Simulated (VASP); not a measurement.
# I in VASP: further runs, part 2 of 2

VASP 6.6.1. Earlier steps stand in the parts before.

## (3) Single point, r2SCAN

This run uses another cell than the first one, of 26.27 Å³/atom.

POSCAR reads:

```
I
1.0
    0.0000000000      2.1603188006      2.9195881006
    2.0828324339      0.0000000000      2.9195881006
    2.0828324339      2.1603188006      0.0000000000
I
1
Direct
    0.0000000000      0.0000000000      0.0000000000
```

INCAR.step1 reads:

```
SYSTEM = I
  PREC = Accurate
  ENCUT = 550
  ISMEAR = -1
  SIGMA = 0.05
  LREAL = .FALSE.
  LASPH = .TRUE.
  NELM = 120
  NBANDS = 10
  GGA = PE
  ALGO = Normal
  EDIFF = 1E-5
  LWAVE = .TRUE.
  LCHARG = .FALSE.
  GGA_COMPAT = .FALSE.
```

INCAR.step2 reads:

```
SYSTEM = I
  PREC = Accurate
  ENCUT = 550
  EDIFF = 1E-6
  ISMEAR = -1
  SIGMA = 0.05
  LREAL = .FALSE.
  LASPH = .TRUE.
  NELM = 120
  ALGO = Normal
  ISIF = 2
  LWAVE = .FALSE.
  LCHARG = .FALSE.
  METAGGA = R2SCAN
  LMIXTAU = .TRUE.
  NBANDS = 10
  ISTART = 1
  GGA_COMPAT = .FALSE.
```

KPOINTS reads:

```
Automatic mesh
0
G
  9 9 9
  0 0 0
```

Potentials or basis: VASP PAW PBE potentials, release 64 (I).

Run with:

```
cat potpaw_PBE.64/I/POTCAR > POTCAR
cp INCAR.step1 INCAR
mpirun -np 1 vasp_std > vasp.out
cp INCAR.step2 INCAR
mpirun -np 1 vasp_std > vasp.out
```

OUTCAR:

```text
SYSTEM = I
   PREC = Accurate
   ENCUT = 550
   EDIFF = 1E-6
   ISMEAR = -1
   LREAL = .FALSE.
   LASPH = .TRUE.
   NELM = 120
   ISIF = 2
   METAGGA = R2SCAN
   ISTART = 1

 ion  position               nearest neighbor table
   1  0.000  0.000  0.000-

  LATTYP: Found a face centered orthorhombic cell.
 ALAT       =     4.1656648678
 B/A-ratio  =     1.0372024007
 C/A-ratio  =     1.4017393109

  Lattice vectors:

 A1 = (   0.0000000000,   2.1603188006,   2.9195881006)
 A2 = (   2.0828324339,   0.0000000000,   2.9195881006)
 A3 = (   2.0828324339,   2.1603188006,   0.0000000000)

Analysis of symmetry for initial positions (statically):
=====================================================================
 Subroutine PRICEL returns:
 Original cell was already a primitive cell.

 Routine SETGRP: Setting up the symmetry group for a
 face centered orthorhombic supercell.

 Subroutine GETGRP returns: Found  8 space group operations
 (whereof  8 operations were pure point group operations)
 out of a pool of  8 trial point group operations.

The static configuration has the point symmetry D_2h.

Analysis of symmetry for dynamics (positions and initial velocities):
=====================================================================
 Subroutine PRICEL returns:
 Original cell was already a primitive cell.

 Routine SETGRP: Setting up the symmetry group for a
 face centered orthorhombic supercell.

 Subroutine GETGRP returns: Found  8 space group operations
 (whereof  8 operations were pure point group operations)
 out of a pool of  8 trial point group operations.

The dynamic configuration has the point symmetry D_2h.

 Subroutine INISYM returns: Found  8 space group operations
 (whereof  8 operations are pure point group operations),
 and found     1 'primitive' translations

----------------------------------------------------------------------------------------

                                     Primitive cell

  volume of cell :      26.2739

  direct lattice vectors                    reciprocal lattice vectors
     0.000000000  2.160318801  2.919588101    -0.240057717  0.231447322  0.171257034
     2.082832434  0.000000000  2.919588101     0.240057717 -0.231447322  0.171257034
     2.082832434  2.160318801  0.000000000     0.240057717  0.231447322 -0.171257034

  length of vectors
     3.631937774  3.586388939  3.000861254     0.374866032  0.374866032  0.374866032

  position of ions in fractional coordinates (direct lattice)
     0.000000000  0.000000000  0.000000000

  ion indices of the primitive-cell ions
   primitive index   ion index
                 1           1

----------------------------------------------------------------------------------------

 KPOINTS: Automatic mesh

Automatic generation of k-mesh.
 Grid dimensions read from file:
 generate k-points for:    9    9    9

 Generating k-lattice:

  Cartesian coordinates                     Fractional coordinates (reciprocal lattice)
    -0.026673080  0.025716369  0.019028559     0.111111111  0.000000000  0.000000000
     0.026673080 -0.025716369  0.019028559     0.000000000  0.111111111  0.000000000
     0.026673080  0.025716369 -0.019028559    -0.000000000 -0.000000000  0.111111111

  Length of vectors
     0.041651781  0.041651781  0.041651781

  Shift w.r.t. Gamma in fractional coordinates (k-lattice)
     0.000000000  0.000000000  0.000000000

 Subroutine IBZKPT returns following result:
 ===========================================

 Found    125 irreducible k-points:

 Following reciprocal coordinates:
            Coordinates               Weight
  0.000000  0.000000  0.000000      1.000000
  0.111111  0.000000  0.000000      8.000000
  0.222222  0.000000  0.000000      8.000000
  0.333333  0.000000  0.000000      8.000000
  0.444444  0.000000  0.000000      8.000000
  0.111111  0.111111  0.000000      2.000000
[... 16 lines left out ...]
 -0.333333  0.333333 -0.000000      4.000000
  0.444444  0.444444  0.000000      2.000000
 [... further k-points ...]
   k-points           NKPTS =    125   k-points in BZ     NKDIM =    125   number of bands    NBANDS=     10
   number of dos      NEDOS =    301   number of ions     NIONS =      1
   total plane-waves  NPLWV =  18816
   dimension x,y,z NGX =    28 NGY =   28 NGZ =   24
   dimension x,y,z NGXF=    56 NGYF=   56 NGZF=   48
   ions per type =               1
   NGX,Y,Z   is equivalent  to a cutoff of  12.82, 12.98, 13.30 a.u.
   NGXF,Y,Z  is equivalent  to a cutoff of  25.63, 25.96, 26.59 a.u.
 SYSTEM =  I
   PREC   = accura    normal or accurate (medium, high low for compatibility)
   ISTART =      1    job   : 0-new  1-cont  2-samecut
   ICHARG =      0    charge: 1-file 2-atom 10-const
   ISPIN  =      1    spin polarized calculation?
   LNONCOLLINEAR =      F non collinear calculations
   LSORBIT =      F    spin-orbit coupling
   LASPH  =      T    aspherical Exc in radial PAW
   ENCUT  =  550.0 eV  40.42 Ry    6.36 a.u.   6.95  6.86  5.74*2*pi/ulx,y,z
   NELM   =    120;   NELMIN=  2; NELMDL=  0     # of ELM steps
   EDIFF  = 0.1E-05   stopping-criterion for ELM
   LREAL  =      F    real-space projection
   EDIFFG = 0.1E-04   stopping-criterion for IOM
   NSW    =      0    number of steps for IOM
   IBRION =     -1    ionic relax: 0-MD 1-quasi-New 2-CG
   NFREE  =      0    steps in history (QN), initial steepest desc. (CG)
   ISIF   =      2    stress and relaxation
   ISYM   =      2    0-nonsym 1-usesym 2-fastsym
   POTIM  = 0.5000    time-step for ionic-motion
   TEBEG  =    0.0;   TEEND  =   0.0 temperature during run
   PSTRESS=    0.0 pullay stress
   NELECT =       7.0000    total number of electrons
   NUPDOWN=      -1.0000    fix difference up-down
   EMIN   =  10.00;   EMAX   =-10.00  energy-range for DOS
   EFERMI =   0.00;   METHOD = LEGACY
   ISMEAR =    -1;   SIGMA  =   0.05  broadening in eV -4-tet -1-fermi 0-gaus
   EFERMI_NEDOS =   21; number of points for ismear=-14 and -15
   IALGO  =     38    algorithm
   IMIX   =      4    mixing-type and parameters
     AMIX     =   0.40;   BMIX     =  1.00
     AMIX_MAG =   1.60;   BMIX_MAG =  1.00
  volume/ion in A,a.u.               =      26.27       177.30
  Fermi-wavevector in a.u.,A,eV,Ry     =   1.053415  1.990666 15.098163  1.109684
  Thomas-Fermi vector in A             =   2.188536
   LORBIT       =      0    0 simple, 1 ext, 2 COOP (PROOUT), +10 PAW based schemes
   METAGGA = R2SCAN    functional components
   LHFCALC =     F    Hartree Fock is set to
   AEXX    =    0.0000 exact exchange contribution
   IVDW    =     0    specifies the selected vdW correction
   LEPSILON=     F    determine dielectric tensor
   LRPA    =     F    only Hartree local field effects (RPA)
 non-spin polarized calculation
  energy-cutoff  :      550.00
  volume of cell :       26.27
 maximum number of plane-waves:       782
   NGX = 13   NGY = 13   NGZ = 11

 number of electron       7.0000000 magnetization

 Free energy of the ion-electron system (eV)
  ---------------------------------------------------
  ext. energy  EPLUGINS =         0.00000000
  ---------------------------------------------------
  free energy    TOTEN  =       -23.86317733 eV

  energy without entropy =      -23.86033543  energy(sigma->0) =      -23.86175638

 E-fermi :   8.9466     XC(G=0): -10.8872

 val. band max:        8.9403540861   @ k =   0.4444   0.2222   0.1111
 cond. band min:       8.9499284094   @ k =  -0.1111  -0.0000   0.1111
 fundamental gap:      0.0095743233
 Fermi energy:         8.9465552131

 k-point     1 :       0.0000    0.0000    0.0000
  band No.  band energies     occupation
      1      -8.0145      2.00000
      2       8.5492      1.99929
      3      10.6545      0.00000
      4      10.8279      0.00000
      5      16.4394      0.00000
      6      16.9295      0.00000
      7      19.8606      0.00000
      8      20.6754      0.00000
      9      20.9182      0.00000
     10      21.4585      0.00000
[... 287 lines left out ...]
 k-point    24 :       0.4444    0.4444    0.0000
  band No.  band energies     occupation
      1      -6.2846      2.00000
      2       1.7371      2.00000
      3       9.0879      0.11180
      4       9.3308      0.00092
      5      14.8527      0.00000
      6      15.7454      0.00000
      7      27.7755      0.00000
      8      27.7960      0.00000
      9      27.8321      0.00000
     10      29.0958      0.00000

 [... further k-points ...]

------------------------ aborting loop because EDIFF is reached ----------------------------------------

  FORCE on cell =-STRESS in cart. coord.  units (eV):
  Direction    XX          YY          ZZ          XY          YZ          ZX
  --------------------------------------------------------------------------------------
  -------------------------------------------------------------------------------------
  Total        3.2638718      3.2540481      3.2631931      0.0000000      0.0000000      0.0000000
  in kB      199.0306325    198.4315831    198.9892406      0.0000000      0.0000000      0.0000000
  external PRESSURE =     198.8171521 kB  Pullay stress =       0.0000000 kB

 VOLUME and BASIS-vectors are now :
 -----------------------------------------------------------------------------
  energy-cutoff  :      550.00
  volume of cell :       26.27
      direct lattice vectors                 reciprocal lattice vectors
     0.000000000  2.160318801  2.919588101    -0.240057717  0.231447322  0.171257034
     2.082832434  0.000000000  2.919588101     0.240057717 -0.231447322  0.171257034
     2.082832434  2.160318801  0.000000000     0.240057717  0.231447322 -0.171257034

 POSITION                                       TOTAL-FORCE (eV/Angst)
 -----------------------------------------------------------------------------------
      0.00000      0.00000      0.00000        -0.000000     -0.000000      0.000000
 -----------------------------------------------------------------------------------
    total drift:                                0.000000      0.000000      0.000000

  FREE ENERGIE OF THE ION-ELECTRON SYSTEM (eV)
  ---------------------------------------------------
  free  energy   TOTEN  =       -23.8631773280 eV

  energy  without entropy=      -23.8603354338  energy(sigma->0) =      -23.86175638
```

Wall time 2 min (1 thread of Intel Xeon Platinum 8259CL at 2.50GHz (Skylake/Cascade Lake), shared host); peak memory 0.17 GiB.

Results:

```
Free energy            : -23.8632 eV
Pressure               : 19.9 GPa
Band gap on the k mesh : zero (an odd number of electrons rules out a gap without spin polarisation)
```

Levels at points of the mesh, in eV from the Fermi level:
```
           k point  band 2  band 3  band 4  band 5  band 6  band 7
(0.00, 0.00, 0.00)   -0.40    1.71    1.88    7.49    7.98   10.91
```

Caveat: the cell stands under pressure; the PAW data sets were made with another functional, which shifts forces and pressure a little; spin-orbit coupling is left out, which moves the levels of the heavy elements; an odd number of electrons without spin polarisation forces a metal; a magnetic or distorted state may lie lower.

## (4) Single point, r2SCAN

This run uses another cell than the first one, of 29.72 Å³/atom.

POSCAR reads:

```
I
1.0
    0.0000000000      2.1772633007      3.1346533987
    2.1772962702      0.0000000000      3.1346533987
    2.1772962702      2.1772633007      0.0000000000
I
1
Direct
    0.0000000000      0.0000000000      0.0000000000
```

INCAR.step1 reads:

```
  PREC = Accurate
  ENCUT = 550
  ISMEAR = -1
  SIGMA = 0.05
  LREAL = False
  LASPH = True
  NELM = 120
  NBANDS = 10
  GGA = PE
  ALGO = Normal
  EDIFF = 1E-5
  LWAVE = True
  LCHARG = False
  GGA_COMPAT = False
```

INCAR.step2 reads:

```
  PREC = Accurate
  ENCUT = 550
  EDIFF = 1E-6
  ISMEAR = -1
  SIGMA = 0.05
  LREAL = False
  LASPH = True
  NELM = 120
  ALGO = Normal
  ISIF = 2
  LWAVE = False
  LCHARG = False
  METAGGA = R2SCAN
  LMIXTAU = True
  NBANDS = 10
  ISTART = 1
  GGA_COMPAT = False
```

KPOINTS reads:

```
Automatic mesh
0
Gamma
  9 9 9
```

Run with:

```
cat potpaw_PBE.64/I/POTCAR > POTCAR
cp INCAR.step1 INCAR
mpirun -np 1 vasp_std > vasp.out
cp INCAR.step2 INCAR
mpirun -np 1 vasp_std > vasp.out
```

Run time: 2.4 min. Hardware: 1 thread of Intel Xeon Platinum 8259CL at 2.50GHz (Skylake/Cascade Lake), shared host; peak memory 0.19 GiB.

It converged, with:

| Quantity | Value |
| --- | --- |
| Free energy | -24.1735 eV |
| Pressure | 9.9 GPa |
| Band gap on the k mesh | zero (an odd number of electrons rules out a gap without spin polarisation) |

Levels at points of the mesh, in eV from the Fermi level:
```
           k point  band 1  band 2  band 3  band 4  band 5  band 6  band 7  band 8
(0.00, 0.00, 0.00)  -15.99   -0.97    1.43    1.43    6.66    7.91   10.10   12.05
```

Caveat: the cell stands under pressure; the PAW data sets were made with another functional, which shifts forces and pressure a little; spin-orbit coupling is left out, which moves the levels of the heavy elements; an odd number of electrons without spin polarisation forces a metal; a magnetic or distorted state may lie lower.

## (5) Single point, r2SCAN

This run uses another cell than the first one, of 32.74 Å³/atom.

POSCAR reads:

```
I
1.0
    0.0000000000      2.2173875629      3.3280922204
    2.2179269889      0.0000000000      3.3280922204
    2.2179269889      2.2173875629      0.0000000000
I
1
Direct
    0.0000000000      0.0000000000      0.0000000000
```

INCAR.step1 reads:

```
PREC = Accurate
ENCUT = 550
ISMEAR = -1
SIGMA = 0.05
LREAL = F
LASPH = T
NELM = 120
NBANDS = 10
GGA = PE
ALGO = Normal
EDIFF = 1E-5
LWAVE = T
LCHARG = F
GGA_COMPAT = F
```

INCAR.step2 reads:

```
PREC = Accurate
ENCUT = 550
EDIFF = 1E-6
ISMEAR = -1
SIGMA = 0.05
LREAL = F
LASPH = T
NELM = 120
ALGO = Normal
ISIF = 2
LWAVE = F
LCHARG = F
METAGGA = R2SCAN
LMIXTAU = T
NBANDS = 10
ISTART = 1
GGA_COMPAT = F
```

KPOINTS is that of step 4.

Potentials or basis: VASP PAW PBE potentials, release 64 (I).

Run with:

```
cat potpaw_PBE.64/I/POTCAR > POTCAR
cp INCAR.step1 INCAR
mpirun -np 1 vasp_std > vasp.out
cp INCAR.step2 INCAR
mpirun -np 1 vasp_std > vasp.out
```

OUTCAR:

```text
PREC = Accurate
   ENCUT = 550
   EDIFF = 1E-6
   ISMEAR = -1
   LREAL = F
   LASPH = T
   NELM = 120
   ISIF = 2
   METAGGA = R2SCAN
   ISTART = 1

 ion  position               nearest neighbor table
   1  0.000  0.000  0.000-

  LATTYP: Found a face centered orthorhombic cell.
 ALAT       =     4.4347751258
 B/A-ratio  =     1.0002432710
 C/A-ratio  =     1.5009068672

  Lattice vectors:

 A1 = (   2.2179269889,   0.0000000000,  -3.3280922204)
[... 489 lines left out ...]
      8      22.8421      0.00000
      9      22.8423      0.00000
     10      24.4755      0.00000

 [... further k-points ...]

------------------------ aborting loop because EDIFF is reached ----------------------------------------

  FORCE on cell =-STRESS in cart. coord.  units (eV):
  Direction    XX          YY          ZZ          XY          YZ          ZX
  --------------------------------------------------------------------------------------
  -------------------------------------------------------------------------------------
  Total        1.0036504      1.0041393      1.0165267     -0.0000000      0.0000000      0.0000000
  in kB       49.1223174     49.1462452     49.7525325     -0.0000000      0.0000000      0.0000000
  external PRESSURE =      49.3403650 kB  Pullay stress =       0.0000000 kB

 VOLUME and BASIS-vectors are now :
 -----------------------------------------------------------------------------
  energy-cutoff  :      550.00
  volume of cell :       32.74
      direct lattice vectors                 reciprocal lattice vectors
     0.000000000  2.217387563  3.328092220    -0.225435735  0.225490577  0.150236222
     2.217926989  0.000000000  3.328092220     0.225435735 -0.225490577  0.150236222
     2.217926989  2.217387563  0.000000000     0.225435735  0.225490577 -0.150236222

 POSITION                                       TOTAL-FORCE (eV/Angst)
 -----------------------------------------------------------------------------------
      0.00000      0.00000      0.00000         0.000000     -0.000000      0.000000
 -----------------------------------------------------------------------------------
    total drift:                                0.000000      0.000000     -0.000000

  FREE ENERGIE OF THE ION-ELECTRON SYSTEM (eV)
  ---------------------------------------------------
  free  energy   TOTEN  =       -24.3095998574 eV

  energy  without entropy=      -24.3052202302  energy(sigma->0) =      -24.30741004
```

It took 99 s on 1 thread of Intel Xeon Platinum 8259CL at 2.50GHz (Skylake/Cascade Lake), shared host; peak memory 0.19 GiB.

Results:

| Property | Result |
| --- | --- |
| Free energy | -24.3096 eV |
| Pressure | 4.9 GPa |
| Band gap on the k mesh | zero (an odd number of electrons rules out a gap without spin polarisation) |

Caveat: the cell stands under pressure; the PAW data sets were made with another functional, which shifts forces and pressure a little; spin-orbit coupling is left out, which moves the levels of the heavy elements; an odd number of electrons without spin polarisation forces a metal; a magnetic or distorted state may lie lower.

## (6) Single point, revPBE+D4

This run uses another cell than the first one, of 36.26 Å³/atom.

INCAR reads:

```
ALGO = Normal ; EDIFF = 1E-6
ENCUT = 520 ; GGA = RE
ISIF = 2 ; ISMEAR = -1
IVDW = 13 ; LASPH = True
LCHARG = False ; LREAL = False
LWAVE = False ; NBANDS = 10
NELM = 80 ; PREC = Accurate
SIGMA = 0.05
```

KPOINTS reads:

```
k-points
0
Gamma
  9 9 9
```

POSCAR reads:

```
I
1.0
    0.0000000000      2.2761691236      3.5537580147
    2.2411327661      0.0000000000      3.5537580147
    2.2411327661      2.2761691236      0.0000000000
I
1
Direct
    0.0000000000      0.0000000000      0.0000000000
```

Potentials or basis: VASP PAW PBE potentials, release 64 (I).

Run with:

```
cat potpaw_PBE.64/I/POTCAR > POTCAR
mpirun -np 1 vasp_std > vasp.out
```

Wall time 15 s (1 thread of Intel Xeon Platinum 8488C (Sapphire Rapids), shared host); peak memory 0.19 GiB.

It converged, with:

| Quantity | Value |
| --- | --- |
| Free energy | -1.6995 eV |
| Pressure | -0.1 GPa |
| Band gap on the k mesh | zero (an odd number of electrons rules out a gap without spin polarisation) |
| Dispersion energy per atom | -0.658 eV |

Stress tensor (GPa, compression positive):
```
-0.09  0.00  0.00
 0.00 -0.11  0.00
 0.00  0.00 -0.01
```

Levels at points of the mesh, in eV from the Fermi level:
```
           k point  band 1  band 2  band 3  band 4  band 5  band 6  band 7  band 8  band 9
(0.00, 0.00, 0.00)  -14.18   -1.47    0.99    1.05    5.22    7.52    8.59   11.88   11.95
```

Caveat: the PAW data sets were made with another functional, which shifts forces and pressure a little; spin-orbit coupling is left out, which moves the levels of the heavy elements; an odd number of electrons without spin polarisation forces a metal; a magnetic or distorted state may lie lower.

## (7) Overview

| level | cell | cutoff (eV) | gap on the mesh (eV) | pressure (GPa) |
| --- | --- | --- | --- | --- |
| r2SCAN | a = 3.484, b = 3.455, c = 2.950 Å, angles 65.3, 64.3, 50.3°, 1 atom | 550 | none | 29.9 |
| r2SCAN | a = 3.632, b = 3.586, c = 3.001 Å, angles 66.2, 64.6, 49.1°, 1 atom | 550 | none | 19.9 |
| r2SCAN | a = 3.817, b = 3.817, c = 3.079 Å, angles 66.2, 66.2, 47.6°, 1 atom | 550 | none | 9.9 |
| r2SCAN | a = 3.999, b = 3.999, c = 3.136 Å, angles 66.9, 66.9, 46.2°, 1 atom | 550 | none | 4.9 |
| revPBE+D4 | a = 4.220, b = 4.201, c = 3.194 Å, angles 68.0, 67.4, 44.6°, 1 atom | 520 | none | -0.1 |

Alike in all rows: task single point; potentials or basis VASP PAW PBE potentials, release 64 (I); no spin polarisation; k mesh 9 × 9 × 9; smearing fermi-dirac 0.05 eV.

Caveats: the PAW data sets were made with another functional, which shifts forces and pressure a little; spin-orbit coupling is left out, which moves the levels of the heavy elements; an odd number of electrons without spin polarisation forces a metal; a magnetic or distorted state may lie lower; the cell stands under pressure (at least some runs).

Absolute energies hang on the potentials; compare differences alone.

The gap in the log of VASP goes by the Fermi energy; the results here count the filled bands.